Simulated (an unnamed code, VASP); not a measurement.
Hf: VASP beside the unnamed code

Contents of INCAR:

```
ALGO = Normal
EDIFF = 1E-7
ENCUT = 520
GGA = CA
ISIF = 2
ISMEAR = -1
LASPH = T
LCHARG = T
LELF = T
LREAL = F
LVHAR = T
LWAVE = F
NBANDS = 11
NELM = 100
PREC = Accurate
SIGMA = 0.1
```

Contents of KPOINTS:

```
k-points
0
Gamma
  13 13 13
```

The input POSCAR:

```
Hf
1.0
    2.7061617281      0.0000000000      0.0000000000
    0.0000000000      2.7061617281      0.0000000000
    0.0000000000      0.0000000000      2.7061617281
Hf
1
Direct
    0.0000000000      0.0000000000      0.0000000000
```

Input for the unnamed code:

```yaml
crystal:
  lattice:
    - [2.7061617281, 0.0, 0.0]
    - [0.0, 2.7061617281, 0.0]
    - [0.0, 0.0, 2.7061617281]
  atoms:
    - { symbol: Hf, position: [0.0, 0.0, 0.0] }
hamiltonian:
  xc: lda
  pseudopotentials:
    kind: paw
    paw:
      Hf: "pseudopotentials/Hf.paw"
basis:
  ecutwfc: 420
  fft_grid_basis: typed
kpoints:
  mp_grid: { grid: [13, 13, 13], shift: [0, 0, 0] }
magnetization:
  spin_polarized: false
scf:
  occupations: { method: fermi_dirac, width: 0.1 }
  lower_state_search: "off"
output:
  stress: true
```

Alike in both runs: task single point; functional LDA; k mesh 13 × 13 × 13; occupations fermi-dirac, width 0.1 eV; no spin polarisation.

|  | VASP | unnamed code |
| --- | --- | --- |
| version | VASP 6.6.1 | unnamed code |
| potentials or method | VASP PAW LDA potentials, release 64 (Hf_pv), cutoff 520 eV | plane waves (420 eV) with PAW, scalar-relativistic |
| valence electrons in the cell | 10 | 26 |

|  | VASP | unnamed code | unnamed code less VASP |
| --- | --- | --- | --- |
| pressure (GPa) | 14.6 | 14.7 | +0.11 |

LDA's correlation is that of Perdew and Zunger in VASP and of Perdew and Wang (1992) in the unnamed code. VASP's potentials hold 10 valence electrons a cell and the unnamed code's 26, so a difference there can come from the potentials and not from the codes.

Spin-orbit coupling is off throughout.
